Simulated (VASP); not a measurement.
Wanted: the native input for a VASP 6.6.1 run.

| Property | Result |
| --- | --- |
| Task | single point |
| Functional | PBEsol |
| Dispersion | D4 |
| Potentials or basis | VASP PAW PBE potentials, release 64 (Ti_sv) |
| Cutoff | 500 eV |
| k mesh | 18 × 18 × 10 |
| Occupations | gaussian, width 0.1 eV |
| Spin | no spin polarisation |
| Dipole correction | no |
| Further INCAR settings | ALGO = Normal; EDIFF = 1e-06; NBANDS = 19 |

The structure of Ti lies in POSCAR:

```
Ti
1.0
    2.8909630292      0.0000000000      0.0000000000
   -1.4454815146      2.5036474247      0.0000000000
    0.0000000000      0.0000000000      4.5767780983
Ti
2
Direct
    0.3333333333      0.6666666667      0.2500000000
    0.6666666667      0.3333333333      0.7500000000
```

One way to write it, as run:

INCAR

```
SYSTEM = Ti
ALGO = Normal
EDIFF = 1E-6
ENCUT = 500
GGA = PS
GGA_COMPAT = .FALSE.
ISIF = 2
ISMEAR = 0
IVDW = 13
LASPH = .TRUE.
LCHARG = .TRUE.
LELF = .TRUE.
LREAL = .FALSE.
LVHAR = .TRUE.
LWAVE = .FALSE.
NBANDS = 19
NELM = 120
PREC = Accurate
SIGMA = 0.1
```

KPOINTS

```
k-points
0
G
  18 18 10
  0 0 0
```

Potentials or basis: VASP PAW PBE potentials, release 64 (Ti_sv).

Command:

```bash
$ cat potpaw_PBE.64/Ti_sv/POTCAR > POTCAR
$ mpirun -np 1 vasp_std > vasp.out
```

It gave:

```json
{
  "Pressure": "-0.3 GPa",
  "Band gap on the k mesh": "zero (bands 12 and 13 overlap by 1.12 eV)",
  "Dispersion energy per atom": "-0.123 eV"
}
```

Caveat: the PAW data sets were made with another functional, which shifts forces and pressure a little.

Run time: 3.1 min on 1 thread of Intel(R) Xeon(R) Processor (Emerald Rapids) (shared host), peak memory 0.23 GiB.
